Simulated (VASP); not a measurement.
# Si3Ge (P-4m2) in VASP: single point with PBEsol

Aim: the single point of Si3Ge with PBEsol.

All numbers are computed with VASP 6.6.1; they aren't measurements. Logs are shortened: lines on timing, memory, paths and dates and some standing lists are left out, and cuts for length are marked.

**1. The cell of the first run**

Symmetry: P-4m2, No. 115, tetragonal system. The conventional cell has a = 3.888 Å, b = 3.888 Å, c = 5.484 Å, α = 90.00°, β = 90.00°, γ = 90.00°. Within 3.1 Å of Si (site symmetry 2mm) lie 2 Si at 2.36 Å and 2 Ge at 2.39 Å. Within 3.1 Å of Si (site symmetry -4m2) lie 4 Si at 2.36 Å. Within 3.2 Å of Ge (site symmetry -4m2) lie 4 Si at 2.39 Å.

**2. Single point, PBEsol**

Input file INCAR:

```
SYSTEM = Si3Ge
ALGO = Normal
EDIFF = 1E-6
ENCUT = 500
GGA = PS
GGA_COMPAT = .False.
ISIF = 2
ISMEAR = 1
LASPH = .True.
LCHARG = .False.
LREAL = .False.
LWAVE = .False.
NBANDS = 21
NELM = 120
PREC = Accurate
SIGMA = 0.001
```

Input file KPOINTS:

```
k-points
0
Gamma
  4 4 4
  0 0 0
```

Input file POSCAR:

```
Si3Ge
1.0
    3.8880966177      0.0000000000      0.0000000000
    0.0000000000      3.8880966177      0.0000000000
    0.0000000000      0.0000000000      5.4836775972
Si Ge
3 1
Direct
    0.5000000000      0.0000000000      0.7548774920
    0.5000000000      0.5000000000      0.0000000000
    0.0000000000      0.5000000000      0.2451225080
    0.0000000000      0.0000000000      0.5000000000
```

Potentials or basis: VASP PAW PBE potentials, release 64 (Si, Ge_d).

Launch:

```bash
$ cat potpaw_PBE.64/Si/POTCAR potpaw_PBE.64/Ge_d/POTCAR > POTCAR
$ mpirun -np 1 vasp_std > vasp.out
```

OUTCAR:

```text
SYSTEM = Si3Ge
   EDIFF = 1E-6
   ENCUT = 500
   GGA = PS
   ISIF = 2
   ISMEAR = 1
   LASPH = .True.
   LREAL = .False.
   NELM = 120
   PREC = Accurate

 ion  position               nearest neighbor table
   1  0.500  0.000  0.755-   2 2.36   2 2.36   4 2.39   4 2.39
   2  0.500  0.500  0.000-   1 2.36   3 2.36   1 2.36   3 2.36
   3  0.000  0.500  0.245-   2 2.36   2 2.36   4 2.39   4 2.39
   4  0.000  0.000  0.500-   1 2.39   3 2.39   3 2.39   1 2.39

  LATTYP: Found a simple tetragonal cell.
 ALAT       =     3.8880966177
 C/A-ratio  =     1.4103758565

  Lattice vectors:

 A1 = (   3.8880966177,   0.0000000000,   0.0000000000)
 A2 = (   0.0000000000,   3.8880966177,   0.0000000000)
 A3 = (   0.0000000000,   0.0000000000,   5.4836775972)

Analysis of symmetry for initial positions (statically):
=====================================================================
 Subroutine PRICEL returns:
 Original cell was already a primitive cell.

 Routine SETGRP: Setting up the symmetry group for a
 simple tetragonal supercell.

 Subroutine GETGRP returns: Found  8 space group operations
 (whereof  8 operations were pure point group operations)
 out of a pool of 16 trial point group operations.

The static configuration has the point symmetry D_2d.

Analysis of symmetry for dynamics (positions and initial velocities):
=====================================================================
 Subroutine PRICEL returns:
 Original cell was already a primitive cell.

 Routine SETGRP: Setting up the symmetry group for a
 simple tetragonal supercell.

 Subroutine GETGRP returns: Found  8 space group operations
 (whereof  8 operations were pure point group operations)
 out of a pool of 16 trial point group operations.

The dynamic configuration has the point symmetry D_2d.

 Subroutine INISYM returns: Found  8 space group operations
 (whereof  8 operations are pure point group operations),
 and found     1 'primitive' translations

----------------------------------------------------------------------------------------

                                     Primitive cell

  volume of cell :      82.8984

  direct lattice vectors                    reciprocal lattice vectors
     3.888096618  0.000000000  0.000000000     0.257195255  0.000000000  0.000000000
     0.000000000  3.888096618  0.000000000     0.000000000  0.257195255  0.000000000
     0.000000000  0.000000000  5.483677597     0.000000000  0.000000000  0.182359371

  length of vectors
     3.888096618  3.888096618  5.483677597     0.257195255  0.257195255  0.182359371

  position of ions in fractional coordinates (direct lattice)
     0.500000000  0.000000000  0.754877492
     0.500000000  0.500000000  0.000000000
     0.000000000  0.500000000  0.245122508
     0.000000000  0.000000000  0.500000000

  ion indices of the primitive-cell ions
   primitive index   ion index
                 1           1
                 2           2
                 3           3
                 4           4

----------------------------------------------------------------------------------------

 KPOINTS: k-points

Automatic generation of k-mesh.
 Grid dimensions read from file:
 generate k-points for:    4    4    4

 Generating k-lattice:

  Cartesian coordinates                     Fractional coordinates (reciprocal lattice)
     0.064298814  0.000000000  0.000000000     0.250000000  0.000000000  0.000000000
     0.000000000  0.064298814  0.000000000     0.000000000  0.250000000  0.000000000
     0.000000000  0.000000000  0.045589843     0.000000000  0.000000000  0.250000000

  Length of vectors
     0.064298814  0.064298814  0.045589843

  Shift w.r.t. Gamma in fractional coordinates (k-lattice)
     0.000000000  0.000000000  0.000000000

 Subroutine IBZKPT returns following result:
 ===========================================

 Found     18 irreducible k-points:

 Following reciprocal coordinates:
            Coordinates               Weight
  0.000000  0.000000  0.000000      1.000000
  0.250000  0.000000  0.000000      4.000000
  0.500000  0.000000  0.000000      2.000000
  0.250000  0.250000  0.000000      4.000000
  0.500000  0.250000  0.000000      4.000000
  0.500000  0.500000  0.000000      1.000000
[... 10 lines left out ...]
  0.500000  0.250000  0.500000      4.000000
  0.500000  0.500000  0.500000      1.000000
   k-points           NKPTS =     18   k-points in BZ     NKDIM =     18   number of bands    NBANDS=     21
   number of dos      NEDOS =    301   number of ions     NIONS =      4
   total plane-waves  NPLWV =  31360
   dimension x,y,z NGX =    28 NGY =   28 NGZ =   40
   dimension x,y,z NGXF=    56 NGYF=   56 NGZF=   80
   ions per type =               3   1
   NGX,Y,Z   is equivalent  to a cutoff of  11.97, 11.97, 12.13 a.u.
   NGXF,Y,Z  is equivalent  to a cutoff of  23.94, 23.94, 24.25 a.u.
 SYSTEM =  Si3Ge
   PREC   = accura    normal or accurate (medium, high low for compatibility)
   ISTART =      0    job   : 0-new  1-cont  2-samecut
   ICHARG =      2    charge: 1-file 2-atom 10-const
   ISPIN  =      1    spin polarized calculation?
   LNONCOLLINEAR =      F non collinear calculations
   LSORBIT =      F    spin-orbit coupling
   LASPH  =      T    aspherical Exc in radial PAW
   ENCUT  =  500.0 eV  36.75 Ry    6.06 a.u.   7.09  7.09 10.00*2*pi/ulx,y,z
   NELM   =    120;   NELMIN=  2; NELMDL= -5     # of ELM steps
   EDIFF  = 0.1E-05   stopping-criterion for ELM
   LREAL  =      F    real-space projection
   EDIFFG = 0.1E-04   stopping-criterion for IOM
   NSW    =      0    number of steps for IOM
   IBRION =     -1    ionic relax: 0-MD 1-quasi-New 2-CG
   NFREE  =      0    steps in history (QN), initial steepest desc. (CG)
   ISIF   =      2    stress and relaxation
   ISYM   =      2    0-nonsym 1-usesym 2-fastsym
   POTIM  = 0.5000    time-step for ionic-motion
   TEBEG  =    0.0;   TEEND  =   0.0 temperature during run
   PSTRESS=    0.0 pullay stress
   NELECT =      26.0000    total number of electrons
   NUPDOWN=      -1.0000    fix difference up-down
   EMIN   =  10.00;   EMAX   =-10.00  energy-range for DOS
   EFERMI =   0.00;   METHOD = LEGACY
   ISMEAR =     1;   SIGMA  =   0.00  broadening in eV -4-tet -1-fermi 0-gaus
   EFERMI_NEDOS =   21; number of points for ismear=-14 and -15
   IALGO  =     38    algorithm
   IMIX   =      4    mixing-type and parameters
     AMIX     =   0.40;   BMIX     =  1.00
     AMIX_MAG =   1.60;   BMIX_MAG =  1.00
  volume/ion in A,a.u.               =      20.72       139.86
  Fermi-wavevector in a.u.,A,eV,Ry     =   1.112288  2.101920 16.832920  1.237185
  Thomas-Fermi vector in A             =   2.248861
   LORBIT       =      0    0 simple, 1 ext, 2 COOP (PROOUT), +10 PAW based schemes
   GGA     = PS    functional components
   LHFCALC =     F    Hartree Fock is set to
   AEXX    =    0.0000 exact exchange contribution
   IVDW    =     0    specifies the selected vdW correction
   LEPSILON=     F    determine dielectric tensor
   LRPA    =     F    only Hartree local field effects (RPA)
 non-spin polarized calculation
 Methfessel and Paxton  Order N= 1 SIGMA  =   0.00
  energy-cutoff  :      500.00
  volume of cell :       82.90
 maximum number of plane-waves:      2116
   NGX = 15   NGY = 15   NGZ = 19

 number of electron      26.0000032 magnetization

 Free energy of the ion-electron system (eV)
  ---------------------------------------------------
  ext. energy  EPLUGINS =         0.00000000
  ---------------------------------------------------
  free energy    TOTEN  =       -21.99787853 eV

  energy without entropy =      -21.99787853  energy(sigma->0) =      -21.99787853

 E-fermi :   5.5714     XC(G=0):  -9.6976

 val. band max:        5.5282758399   @ k =   0.0000   0.0000   0.0000
 cond. band min:       5.7891284375   @ k =   0.5000   0.5000   0.0000
 fundamental gap:      0.2608525976
 Fermi energy:         5.5713682029

 k-point     1 :       0.0000    0.0000    0.0000
  band No.  band energies     occupation
      1     -18.6534      2.00000
      2     -18.6491      2.00000
      3     -18.6491      2.00000
      4     -18.6304      2.00000
      5     -18.6169      2.00000
      6      -6.6788      2.00000
[... 13 lines left out ...]
     20      12.8222      0.00000
     21      13.4543      0.00000

 k-point     2 :       0.2500    0.0000    0.0000
  band No.  band energies     occupation
      1     -18.6519      2.00000
      2     -18.6490      2.00000
      3     -18.6488      2.00000
      4     -18.6289      2.00000
      5     -18.6181      2.00000
      6      -6.1525      2.00000
[... 13 lines left out ...]
     20      11.9252      0.00000
     21      13.0370      0.00000

 k-point     3 :       0.5000    0.0000    0.0000
  band No.  band energies     occupation
      1     -18.6534      2.00000
      2     -18.6489      2.00000
      3     -18.6461      2.00000
      4     -18.6268      2.00000
      5     -18.6193      2.00000
      6      -4.8847      2.00000
[... 13 lines left out ...]
     20      11.2231      0.00000
     21      11.4854      0.00000

 k-point     4 :       0.2500    0.2500    0.0000
  band No.  band energies     occupation
      1     -18.6516      2.00000
      2     -18.6511      2.00000
      3     -18.6445      2.00000
      4     -18.6278      2.00000
      5     -18.6194      2.00000
      6      -5.6246      2.00000
[... 13 lines left out ...]
     20      11.2980      0.00000
     21      11.3583      0.00000

 k-point     5 :       0.5000    0.2500    0.0000
  band No.  band energies     occupation
      1     -18.6532      2.00000
      2     -18.6511      2.00000
      3     -18.6409      2.00000
      4     -18.6262      2.00000
      5     -18.6207      2.00000
      6      -4.3526      2.00000
[... 13 lines left out ...]
     20      13.4612      0.00000
     21      13.4927      0.00000

 k-point     6 :       0.5000    0.5000    0.0000
  band No.  band energies     occupation
      1     -18.6530      2.00000
      2     -18.6530      2.00000
      3     -18.6365      2.00000
      4     -18.6252      2.00000
      5     -18.6221      2.00000
      6      -3.1724      2.00000
[... 13 lines left out ...]
     20      15.3259      0.00000
     21      15.4700      0.00000

 k-point     7 :       0.0000    0.0000    0.2500
  band No.  band energies     occupation
      1     -18.6534      2.00000
      2     -18.6491      2.00000
      3     -18.6491      2.00000
      4     -18.6304      2.00000
      5     -18.6168      2.00000
      6      -6.4153      2.00000
[... 13 lines left out ...]
     20      12.1824      0.00000
     21      13.5222      0.00000
[... 147 lines left out ...]
      1     -18.6520      2.00000
      2     -18.6490      2.00000
      3     -18.6488      2.00000
      4     -18.6287      2.00000
      5     -18.6181      2.00000
      6      -5.3366      2.00000
[... 13 lines left out ...]
     20      10.6618      0.00000
     21      11.2291      0.00000

 k-point    15 :       0.5000    0.0000    0.5000
  band No.  band energies     occupation
      1     -18.6535      2.00000
      2     -18.6489      2.00000
      3     -18.6461      2.00000
      4     -18.6266      2.00000
      5     -18.6193      2.00000
      6      -4.6350      2.00000
[... 13 lines left out ...]
     20      12.7709      0.00000
     21      12.9815      0.00000

 k-point    16 :       0.2500    0.2500    0.5000
  band No.  band energies     occupation
      1     -18.6517      2.00000
      2     -18.6511      2.00000
      3     -18.6445      2.00000
      4     -18.6276      2.00000
      5     -18.6194      2.00000
      6      -4.8693      2.00000
[... 13 lines left out ...]
     20      11.3330      0.00000
     21      11.3750      0.00000

 k-point    17 :       0.5000    0.2500    0.5000
  band No.  band energies     occupation
      1     -18.6533      2.00000
      2     -18.6512      2.00000
      3     -18.6409      2.00000
      4     -18.6260      2.00000
      5     -18.6207      2.00000
      6      -4.1158      2.00000
[... 13 lines left out ...]
     20      12.5651      0.00000
     21      12.6828      0.00000

 k-point    18 :       0.5000    0.5000    0.5000
  band No.  band energies     occupation
      1     -18.6531      2.00000
      2     -18.6531      2.00000
      3     -18.6365      2.00000
      4     -18.6251      2.00000
      5     -18.6221      2.00000
      6      -3.0502      2.00000
[... 13 lines left out ...]
     20      10.5360      0.00000
     21      10.5360      0.00000

------------------------ aborting loop because EDIFF is reached ----------------------------------------

  FORCE on cell =-STRESS in cart. coord.  units (eV):
  Direction    XX          YY          ZZ          XY          YZ          ZX
  --------------------------------------------------------------------------------------
  -------------------------------------------------------------------------------------
  Total        0.1021891      0.1021891     -0.5755250      0.0000000      0.0000000     -0.0000000
  in kB        1.9750096      1.9750096    -11.1231754      0.0000000      0.0000000     -0.0000000
  external PRESSURE =      -2.3910521 kB  Pullay stress =       0.0000000 kB

 VOLUME and BASIS-vectors are now :
 -----------------------------------------------------------------------------
  energy-cutoff  :      500.00
  volume of cell :       82.90
      direct lattice vectors                 reciprocal lattice vectors
     3.888096618  0.000000000  0.000000000     0.257195255  0.000000000  0.000000000
     0.000000000  3.888096618  0.000000000     0.000000000  0.257195255  0.000000000
     0.000000000  0.000000000  5.483677597     0.000000000  0.000000000  0.182359371

 POSITION                                       TOTAL-FORCE (eV/Angst)
 -----------------------------------------------------------------------------------
      1.94405      0.00000      4.13950         0.000000      0.000000      0.029351
      1.94405      1.94405      0.00000         0.000000     -0.000000      0.000000
      0.00000      1.94405      1.34417         0.000000     -0.000000     -0.029351
      0.00000      0.00000      2.74184        -0.000000      0.000000      0.000000
 -----------------------------------------------------------------------------------
    total drift:                               -0.000000      0.000000      0.000000

  FREE ENERGIE OF THE ION-ELECTRON SYSTEM (eV)
  ---------------------------------------------------
  free  energy   TOTEN  =       -21.9978785300 eV

  energy  without entropy=      -21.9978785300  energy(sigma->0) =      -21.99787853
```

It took 31 s on 1 thread of Intel Xeon 8481C, shared host; peak memory 0.18 GiB.

Results:

```
Free energy            : -21.9979 eV
Pressure               : -0.2 GPa
Largest force          : 0.029 eV/Å
Band gap on the k mesh : 0.26 eV (least direct gap 0.51 eV)
```

Forces on the atoms (eV/Å):
```
Si   0.000  0.000  0.029
Si   0.000  0.000  0.000
Si   0.000  0.000 -0.029
Ge   0.000  0.000  0.000
```

Caveat: the PAW data sets were made with another functional, which shifts forces and pressure a little.
